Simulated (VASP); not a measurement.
# P (P-6c2) in VASP: further runs

The runs below take P through single point, relaxation of cell and atoms, with PBE.

All numbers are computed with VASP 6.6.1; they aren't measurements. Logs are shortened: lines on timing, memory, paths and dates and some standing lists are left out, and cuts for length are marked.

### 1 The cell of the first run

The structure is hexagonal, space group P-6c2 (No. 188). Conventional cell: a = 4.490 Å, b = 4.490 Å, c = 6.462 Å, α = 90.00°, β = 90.00°, γ = 120.00°. Within 2.8 Å of P (site symmetry m) lie 6 P at 2.08 to 2.51 Å. P (site symmetry 32) has 6 P at 2.17 Å within 2.9 Å.

The cell was generated, and may not be a known phase.

### 2 Single point, PBE

File INCAR:

```
ALGO = Normal
EDIFF = 1E-6
ENCUT = 520
GGA = PE
ISIF = 2
ISMEAR = 0
LASPH = T
LCHARG = F
LREAL = F
LWAVE = F
NBANDS = 30
NELM = 100
PREC = Accurate
SIGMA = 0.1
```

File KPOINTS:

```
k-points
0
Gamma
  6 6 4
```

File POSCAR:

```
P
1.0
    4.4895887900      0.0000000000      0.0000000000
   -2.2447943900      3.8880979400      0.0000000000
    0.0000000000      0.0000000000      6.4620313000
P
8
Direct
    0.0891516600      0.7886993100      0.7500000000
    0.2113006900      0.3004523500      0.7500000000
    0.6995476500      0.9108483400      0.7500000000
    0.6995476500      0.7886993100      0.2500000000
    0.2113006900      0.9108483400      0.2500000000
    0.0891516600      0.3004523500      0.2500000000
    0.3333333300      0.6666666700      0.5000000000
    0.3333333300      0.6666666700      0.0000000000
```

Potentials or basis: VASP PAW PBE potentials, release 64 (P).

On the command line:

```sh
> cat potpaw_PBE.64/P/POTCAR > POTCAR
> mpirun -np 1 vasp_std > vasp.out
```

OUTCAR:

```text
EDIFF = 1E-6
   ENCUT = 520
   GGA = PE
   ISIF = 2
   ISMEAR = 0
   LASPH = T
   LREAL = F
   NELM = 100
   PREC = Accurate

 ion  position               nearest neighbor table
   1  0.089  0.789  0.750-   2 2.08   3 2.08   7 2.17   8 2.17   2 2.51   3 2.51
   2  0.211  0.300  0.750-   1 2.08   3 2.08   7 2.17   8 2.17   1 2.51   3 2.51
   3  0.700  0.911  0.750-   1 2.08   2 2.08   7 2.17   8 2.17   2 2.51   1 2.51
   4  0.700  0.789  0.250-   6 2.08   5 2.08   7 2.17   8 2.17   5 2.51   6 2.51
   5  0.211  0.911  0.250-   6 2.08   4 2.08   8 2.17   7 2.17   6 2.51   4 2.51
   6  0.089  0.300  0.250-   5 2.08   4 2.08   8 2.17   7 2.17   5 2.51   4 2.51
   7  0.333  0.667  0.500-   5 2.17   1 2.17   6 2.17   3 2.17   2 2.17   4 2.17
   8  0.333  0.667  0.000-   5 2.17   1 2.17   6 2.17   3 2.17   2 2.17   4 2.17

  LATTYP: Found a hexagonal cell.
 ALAT       =     4.4895887900
 C/A-ratio  =     1.4393370089

  Lattice vectors:

 A1 = (   4.4895887900,   0.0000000000,   0.0000000000)
 A2 = (  -2.2447943900,   3.8880979400,   0.0000000000)
 A3 = (   0.0000000000,   0.0000000000,   6.4620313000)

Analysis of symmetry for initial positions (statically):
=====================================================================
 Subroutine PRICEL returns:
 Original cell was already a primitive cell.

 Routine SETGRP: Setting up the symmetry group for a
 hexagonal supercell.

 Subroutine GETGRP returns: Found 12 space group operations
 (whereof  6 operations were pure point group operations)
 out of a pool of 24 trial point group operations.

The static configuration has the point symmetry D_3 .
 The point group associated with its full space group is D_3h.

Analysis of symmetry for dynamics (positions and initial velocities):
=====================================================================
 Subroutine PRICEL returns:
 Original cell was already a primitive cell.

 Routine SETGRP: Setting up the symmetry group for a
 hexagonal supercell.

 Subroutine GETGRP returns: Found 12 space group operations
 (whereof  6 operations were pure point group operations)
 out of a pool of 24 trial point group operations.

The dynamic configuration has the point symmetry D_3 .
 The point group associated with its full space group is D_3h.

 Subroutine INISYM returns: Found 12 space group operations
 (whereof  6 operations are pure point group operations),
 and found     1 'primitive' translations

----------------------------------------------------------------------------------------

                                     Primitive cell

  volume of cell :     112.8010

  direct lattice vectors                    reciprocal lattice vectors
     4.489588790  0.000000000  0.000000000     0.222737548  0.128597583  0.000000000
    -2.244794390  3.888097940  0.000000000     0.000000000  0.257195167  0.000000000
     0.000000000  0.000000000  6.462031300     0.000000000  0.000000000  0.154750102

  length of vectors
     4.489588790  4.489588783  6.462031300     0.257195167  0.257195167  0.154750102

  position of ions in fractional coordinates (direct lattice)
     0.089151660  0.788699310  0.750000000
     0.211300690  0.300452350  0.750000000
     0.699547650  0.910848340  0.750000000
     0.699547650  0.788699310  0.250000000
     0.211300690  0.910848340  0.250000000
     0.089151660  0.300452350  0.250000000
     0.333333330  0.666666670  0.500000000
     0.333333330  0.666666670  0.000000000

  ion indices of the primitive-cell ions
   primitive index   ion index
                 1           1
                 2           2
                 3           3
                 4           4
                 5           5
                 6           6
                 7           7
                 8           8

----------------------------------------------------------------------------------------

 KPOINTS: k-points

Automatic generation of k-mesh.
 Grid dimensions read from file:
 generate k-points for:    6    6    4

 Generating k-lattice:

  Cartesian coordinates                     Fractional coordinates (reciprocal lattice)
     0.037122925  0.021432931  0.000000000     0.166666667  0.000000000  0.000000000
     0.000000000  0.042865861  0.000000000     0.000000000  0.166666667  0.000000000
     0.000000000  0.000000000  0.038687525     0.000000000  0.000000000  0.250000000

  Length of vectors
     0.042865861  0.042865861  0.038687525

  Shift w.r.t. Gamma in fractional coordinates (k-lattice)
     0.000000000  0.000000000  0.000000000

 Subroutine IBZKPT returns following result:
 ===========================================

 Found     21 irreducible k-points:

 Following reciprocal coordinates:
            Coordinates               Weight
  0.000000  0.000000  0.000000      1.000000
  0.166667 -0.000000  0.000000      6.000000
  0.333333  0.000000  0.000000      6.000000
  0.500000 -0.000000  0.000000      3.000000
  0.166667  0.166667  0.000000      6.000000
  0.333333  0.166667  0.000000     12.000000
[... 13 lines left out ...]
  0.333333  0.166667  0.500000     12.000000
  0.333333  0.333333  0.500000      2.000000
   k-points           NKPTS =     21   k-points in BZ     NKDIM =     21   number of bands    NBANDS=     30
   number of dos      NEDOS =    301   number of ions     NIONS =      8
   total plane-waves  NPLWV =  62208
   dimension x,y,z NGX =    36 NGY =   36 NGZ =   48
   dimension x,y,z NGXF=    72 NGYF=   72 NGZF=   96
   ions per type =               8
   NGX,Y,Z   is equivalent  to a cutoff of  13.33, 13.33, 12.35 a.u.
   NGXF,Y,Z  is equivalent  to a cutoff of  26.66, 26.66, 24.70 a.u.
 SYSTEM =  unknown system
   PREC   = accura    normal or accurate (medium, high low for compatibility)
   ISTART =      0    job   : 0-new  1-cont  2-samecut
   ICHARG =      2    charge: 1-file 2-atom 10-const
   ISPIN  =      1    spin polarized calculation?
   LNONCOLLINEAR =      F non collinear calculations
   LSORBIT =      F    spin-orbit coupling
   LASPH  =      T    aspherical Exc in radial PAW
   ENCUT  =  520.0 eV  38.22 Ry    6.18 a.u.   8.35  8.35 12.02*2*pi/ulx,y,z
   NELM   =    100;   NELMIN=  2; NELMDL= -5     # of ELM steps
   EDIFF  = 0.1E-05   stopping-criterion for ELM
   LREAL  =      F    real-space projection
   EDIFFG = 0.1E-04   stopping-criterion for IOM
   NSW    =      0    number of steps for IOM
   IBRION =     -1    ionic relax: 0-MD 1-quasi-New 2-CG
   NFREE  =      0    steps in history (QN), initial steepest desc. (CG)
   ISIF   =      2    stress and relaxation
   ISYM   =      2    0-nonsym 1-usesym 2-fastsym
   POTIM  = 0.5000    time-step for ionic-motion
   TEBEG  =    0.0;   TEEND  =   0.0 temperature during run
   PSTRESS=    0.0 pullay stress
   NELECT =      40.0000    total number of electrons
   NUPDOWN=      -1.0000    fix difference up-down
   EMIN   =  10.00;   EMAX   =-10.00  energy-range for DOS
   EFERMI =   0.00;   METHOD = LEGACY
   ISMEAR =     0;   SIGMA  =   0.10  broadening in eV -4-tet -1-fermi 0-gaus
   EFERMI_NEDOS =   21; number of points for ismear=-14 and -15
   IALGO  =     38    algorithm
   IMIX   =      4    mixing-type and parameters
     AMIX     =   0.40;   BMIX     =  1.00
     AMIX_MAG =   1.60;   BMIX_MAG =  1.00
  volume/ion in A,a.u.               =      14.10        95.15
  Fermi-wavevector in a.u.,A,eV,Ry     =   1.158752  2.189724 18.268632  1.342707
  Thomas-Fermi vector in A             =   2.295351
   LORBIT       =      0    0 simple, 1 ext, 2 COOP (PROOUT), +10 PAW based schemes
   GGA     = PE    functional components
   LHFCALC =     F    Hartree Fock is set to
   AEXX    =    0.0000 exact exchange contribution
   IVDW    =     0    specifies the selected vdW correction
   LEPSILON=     F    determine dielectric tensor
   LRPA    =     F    only Hartree local field effects (RPA)
 non-spin polarized calculation
 Gauss-broadening in eV      SIGMA  =   0.10
  energy-cutoff  :      520.00
  volume of cell :      112.80
 maximum number of plane-waves:      3091
 NGX is ok and might be reduce to    36

 number of electron      39.9999994 magnetization

 Free energy of the ion-electron system (eV)
  ---------------------------------------------------
  ext. energy  EPLUGINS =         0.00000000
  ---------------------------------------------------
  free energy    TOTEN  =       -34.06420440 eV

  energy without entropy =      -34.04518305  energy(sigma->0) =      -34.05469372

 E-fermi :  10.2515     XC(G=0): -11.0232

 val. band max:       10.2216340384   @ k =   0.3333   0.3333   0.0000
 cond. band min:      10.3163658828   @ k =   0.3333   0.1667   0.5000
 fundamental gap:      0.0947318445
 Fermi energy:        10.2515062471

 k-point     1 :       0.0000    0.0000    0.0000
  band No.  band energies     occupation
      1      -8.7485      2.00000
      2      -6.8517      2.00000
      3      -3.7223      2.00000
      4      -2.4205      2.00000
      5      -0.8469      2.00000
      6      -0.0191      2.00000
[... 22 lines left out ...]
     29      16.7175      0.00000
     30      17.3487      0.00000

 k-point     2 :       0.1667   -0.0000    0.0000
  band No.  band energies     occupation
      1      -8.5547      2.00000
      2      -6.6457      2.00000
      3      -3.6141      2.00000
      4      -3.4075      2.00000
      5      -1.7565      2.00000
      6      -0.3299      2.00000
[... 22 lines left out ...]
     29      16.2011      0.00000
     30      16.6721      0.00000

 k-point     3 :       0.3333    0.0000    0.0000
  band No.  band energies     occupation
      1      -8.0321      2.00000
      2      -6.0696      2.00000
      3      -4.8477      2.00000
      4      -3.3685      2.00000
      5      -3.2109      2.00000
      6      -0.7806      2.00000
[... 22 lines left out ...]
     29      14.5409      0.00000
     30      14.8157      0.00000

 k-point     4 :       0.5000   -0.0000    0.0000
  band No.  band energies     occupation
      1      -7.6041      2.00000
      2      -5.6132      2.00000
      3      -5.5321      2.00000
      4      -4.0786      2.00000
      5      -3.2261      2.00000
      6      -0.9594      2.00000
[... 22 lines left out ...]
     29      14.9601      0.00000
     30      15.1362      0.00000

 k-point     5 :       0.1667    0.1667    0.0000
  band No.  band energies     occupation
      1      -8.1903      2.00000
      2      -6.2488      2.00000
      3      -4.4703      2.00000
      4      -3.4347      2.00000
      5      -2.8185      2.00000
      6      -0.9654      2.00000
[... 22 lines left out ...]
     29      14.9021      0.00000
     30      16.1557      0.00000
[... 427 lines left out ...]
     29      15.7326      0.00000
     30      15.7326      0.00000

 k-point    19 :       0.1667    0.1667    0.5000
  band No.  band energies     occupation
      1      -7.4796      2.00000
      2      -7.4796      2.00000
      3      -3.9994      2.00000
      4      -3.9994      2.00000
      5      -0.2923      2.00000
      6      -0.2923      2.00000
[... 22 lines left out ...]
     29      14.8180      0.00000
     30      14.8181      0.00000

 k-point    20 :       0.3333    0.1667    0.5000
  band No.  band energies     occupation
      1      -6.8772      2.00000
      2      -6.8772      2.00000
      3      -5.0369      2.00000
      4      -5.0369      2.00000
      5      -0.8219      2.00000
      6      -0.8216      2.00000
[... 22 lines left out ...]
     29      14.6383      0.00000
     30      14.8303      0.00000

 k-point    21 :       0.3333    0.3333    0.5000
  band No.  band energies     occupation
      1      -6.5085      2.00000
      2      -6.5085      2.00000
      3      -5.4863      2.00000
      4      -5.4863      2.00000
      5      -1.2358      2.00000
      6      -1.2358      2.00000
[... 22 lines left out ...]
     29      14.8948      0.00000
     30      14.8954      0.00000

------------------------ aborting loop because EDIFF is reached ----------------------------------------

  FORCE on cell =-STRESS in cart. coord.  units (eV):
  Direction    XX          YY          ZZ          XY          YZ          ZX
  --------------------------------------------------------------------------------------
  -------------------------------------------------------------------------------------
  Total       26.8981358     26.8981357     36.1904202      0.0000000      0.0000000     -0.0000000
  in kB      382.0497725    382.0497716    514.0334596      0.0000005      0.0000000     -0.0000000
  external PRESSURE =     426.0443346 kB  Pullay stress =       0.0000000 kB

 VOLUME and BASIS-vectors are now :
 -----------------------------------------------------------------------------
  energy-cutoff  :      520.00
  volume of cell :      112.80
      direct lattice vectors                 reciprocal lattice vectors
     4.489588790  0.000000000  0.000000000     0.222737548  0.128597583  0.000000000
    -2.244794390  3.888097940  0.000000000     0.000000000  0.257195167  0.000000000
     0.000000000  0.000000000  6.462031300     0.000000000  0.000000000  0.154750102

 POSITION                                       TOTAL-FORCE (eV/Angst)
 -----------------------------------------------------------------------------------
     -1.37021      3.06654      4.84652        -0.236329     -1.158573      0.000000
      0.27420      1.16819      4.84652         1.121518      0.374619     -0.000000
      1.09601      3.54147      4.84652        -0.885189      0.783953     -0.000000
      1.37021      3.06654      1.61551         0.236329     -1.158573     -0.000000
     -1.09601      3.54147      1.61551         0.885189      0.783953      0.000000
     -0.27420      1.16819      1.61551        -1.121518      0.374619     -0.000000
     -0.00000      2.59207      3.23102         0.000000     -0.000000      0.000000
     -0.00000      2.59207      0.00000         0.000000     -0.000000      0.000000
 -----------------------------------------------------------------------------------
    total drift:                                0.000013     -0.000007     -0.000000

  FREE ENERGIE OF THE ION-ELECTRON SYSTEM (eV)
  ---------------------------------------------------
  free  energy   TOTEN  =       -34.0642043977 eV

  energy  without entropy=      -34.0451830515  energy(sigma->0) =      -34.05469372
```

It took 2 min on 1 thread of Intel Xeon 8259CL, shared host; peak memory 0.24 GiB.

Results:

| Item | Value |
| --- | --- |
| Free energy | -34.0642 eV |
| Pressure | 42.6 GPa |
| Largest force | 1.182 eV/Å |
| Band gap on the k mesh | zero (bands 20 and 21 overlap by 2.25 eV) |

Forces in eV/Å, atoms in the order of the input:
```
P   -0.236 -1.159  0.000
P    1.122  0.375  0.000
P   -0.885  0.784  0.000
P    0.236 -1.159  0.000
P    0.885  0.784  0.000
P   -1.122  0.375  0.000
P    0.000  0.000  0.000
P    0.000  0.000  0.000
```

Caveat: the stress differs along the axes, from 38 to 51 GPa; forces of over 1 eV/Å act on the atoms, so gaps and moduli don't describe the material at rest.

(Continued in part 2 of 2.)

The gap in the log of VASP goes by the Fermi energy; the results here count the filled bands.